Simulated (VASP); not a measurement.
The system is AgI.

```xyz
4
Lattice="4.6276 0.0000 0.0000 -2.3138 4.0278 0.0000 0.0000 0.0000 7.5993" Properties=species:S:1:pos:R:3 pbc="T T T"
Ag    0.0000    2.6839    0.0019
Ag    2.3138    1.3439    3.8016
I     0.0000    2.6928    2.8478
I     2.3138    1.3350    6.6475
```

This cell differs from its parent crystal: uniaxial x strain -0.5%.

Base run:

| Quantity | Value |
| --- | --- |
| Program | VASP 6.6.1 |
| Functional | r2SCAN |
| Potentials or basis | VASP PAW PBE potentials, release 64 (Ag, I) |
| Cutoff | 550 eV |
| k mesh | 6 × 6 × 4 |
| Occupations | gaussian, width 0.01 eV |
| Spin | no spin polarisation |

Its results: band gap on the k mesh 1.82 eV; pressure 0.0 GPa; largest force 0.004 eV/Å.

Task: The run is repeated on the same cell with these changes: functional from r2SCAN to PBE; cutoff from 550 eV to 500 eV; occupations from gaussian, width 0.01 eV to fermi-dirac, width 0.02 eV. What comes out?

Result: Band gap on the k mesh 1.36 eV; pressure 0.7 GPa; largest force 0.003 eV/Å.

Caveats: spin-orbit coupling is left out, which moves the levels of the heavy elements; the PAW data sets were made with another functional, which shifts forces and pressure a little (at least some runs).

Wall time of the runs with 4 atoms in the input: PBE single point, 66 s; r2SCAN single point, 3.8 min. They ran on one MPI rank of Intel Xeon 6975P-C (Granite Rapids). Launch command: `mpirun -np 1 vasp_std > vasp.out`. This isn't a like-for-like benchmark. The hosts were shared, so the times are rough.
